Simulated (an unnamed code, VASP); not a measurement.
**ZrBr in VASP and in the unnamed code**

```xyz
4
Lattice="1.7746 1.0246 9.4801 -1.7746 1.0246 9.4801 0.0000 -2.0491 9.4801" Properties=species:S:1:pos:R:3 pbc="T T T"
Zr    0.0000    0.0000    5.9497
Zr    0.0000    0.0000   22.4907
Br    0.0000    0.0000   11.1401
Br    0.0000    0.0000   17.3003
```

Change from the starting cell: volume scaled by 1.04, PAW files.

Alike in both runs: task electric field gradients; functional LDA; k mesh 10 × 10 × 10; occupations fermi-dirac, width 0.02 eV; no spin polarisation.

```csv
,VASP,unnamed code
version,VASP 6.6.1,unnamed code
potentials or method,"VASP PAW LDA potentials, release 64 (Zr_sv, Br)","PAW with the unnamed code's default frozen-core files, scalar-relativistic"
plane-wave cutoff (eV),520,420
valence electrons in the cell,38,38
```

```csv
,VASP,unnamed code,unnamed code less VASP
pressure (GPa),-5.8,-5.9,-0.11
"traceless stress, the component that is largest in VASP (GPa)",-0.40,-0.42,-0.020
rms of the force components (eV/Å),0.243,0.247,+0.0046
size of Vzz on the site where it differs most (V/Å²),15.3,11.5,-3.80
```

LDA's correlation is that of Perdew and Zunger in VASP and of Perdew and Wang (1992) in the unnamed code. Atom by atom the forces differ by 0.007 eV/Å (rms over components).

Run times:

- unnamed code: 7.9 s of wall time on 1 thread of an Intel Xeon 6975P-C (Granite Rapids), started by `dft run input.yaml --threads 1 --pin off --max-ram 4096MiB --backend cpu --events-out ev --progress --plain --runs-dir out`.

Each run was timed once on a host shared with other jobs, which can slow it. A run may also have computed things that aren't shown. The unnamed code was a development build.
